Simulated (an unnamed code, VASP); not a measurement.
## Two plane-wave programs on HfO2

Contents of INCAR:

```
SYSTEM = HfO2
  PREC = Accurate
  ENCUT = 520
  EDIFF = 1E-6
  ISMEAR = 0
  SIGMA = 0.02
  LREAL = .FALSE.
  LASPH = .TRUE.
  NELM = 100
  ALGO = Normal
  ISIF = 2
  LWAVE = .FALSE.
  LCHARG = .FALSE.
  GGA = PE
  IBRION = 2
  NSW = 60
  EDIFFG = -0.008
```

KPOINTS

```
Automatic mesh
0
G
  6 6 4
  0 0 0
```

The input POSCAR:

```
HfO2
1.0
    3.6043047840      0.0000000000      0.0000000000
    0.0000000000      3.6043047840      0.0000000000
    0.3158380358      0.0000000000      5.2639672632
Hf O
2 4
Direct
    0.5191783157      0.5000000000      0.5008897841
   -0.0191783157      0.0000000000     -0.0008897841
    0.0021843838      0.5000000000      0.6929659512
    0.4978156162      0.0000000000      0.8070340488
    0.5043643950      0.0000000000      0.3086953133
   -0.0043643950      0.5000000000      0.1913046867
```

Input for the unnamed code:

```yaml
crystal:
  lattice:
    - [3.604304784, 0.0, 0.0]
    - [0.0, 3.604304784, 0.0]
    - [0.3158380358, 0.0, 5.2639672632]
  atoms:
    - { symbol: Hf, position: [0.5191783157, 0.5, 0.5008897841] }
    - { symbol: Hf, position: [-0.0191783157, 0.0, -0.0008897841] }
    - { symbol: O, position: [0.0021843838, 0.5, 0.6929659512] }
    - { symbol: O, position: [0.4978156162, 0.0, 0.8070340488] }
    - { symbol: O, position: [0.504364395, 0.0, 0.3086953133] }
    - { symbol: O, position: [-0.004364395, 0.5, 0.1913046867] }
basis:
  ecutwfc: 420
kpoints:
  mp_grid: { grid: [6, 6, 4] }
hamiltonian:
  xc: pbe
scf:
  occupations: { method: gaussian, width: 0.02 }
output:
  forces: true
  stress: true
  eigenvalues: true
relax:
  adjacent_minimum: "off"
  f_tol: 0.008
  max_steps: 40
```

Change from the starting cell: shear of c along a, cell held, atoms relaxed: +6.0 %.

Alike in both runs: task relaxation of the atoms; functional PBE; k mesh 6 × 6 × 4; occupations gaussian, width 0.02 eV; no spin polarisation.

|  | VASP | unnamed code |
| --- | --- | --- |
| version | VASP 6.6.1 | unnamed code |
| potentials or method | VASP PAW PBE potentials, release 64 (Hf_pv, O) | scalar-relativistic, plane waves, PAW |
| plane-wave cutoff (eV) | 520 | 420 |
| valence electrons in the cell | 44 | 76 |

The unnamed code gave:

```
gap on the k mesh at the Fermi level, each at its own relaxed structure (eV) : 4.77
```

**Question.** Which values does VASP return?

**Answer.** gap on the k mesh at the Fermi level, each at its own relaxed structure (eV): 4.75.

VASP's potentials hold 44 valence electrons a cell and the unnamed code's 76, so a difference there can come from the potentials and not from the codes. The unnamed code's warnings: stress scf threshold loose.

Neither program's run includes spin-orbit coupling.

Cost of the runs:

|  | unnamed code | VASP |
| --- | --- | --- |
| wall time | 51 s | not given |
| run on | 1 thread | 1 core |
| processor | Arm Neoverse V2 | Intel Xeon Platinum 8259CL (Skylake/Cascade Lake) |
| launch command | `dft run input.yaml --threads 1 --pin off --max-ram 2560MiB --backend cpu --events-out ev --progress --plain --runs-dir out` | `mpirun -np 1 vasp_std > vasp.out` |

Each run was timed once on a host shared with other jobs, which can slow it. The unnamed code's time covers its whole relaxation, of 5 steps. The unnamed code was a development build. These times show the scale of the cost.
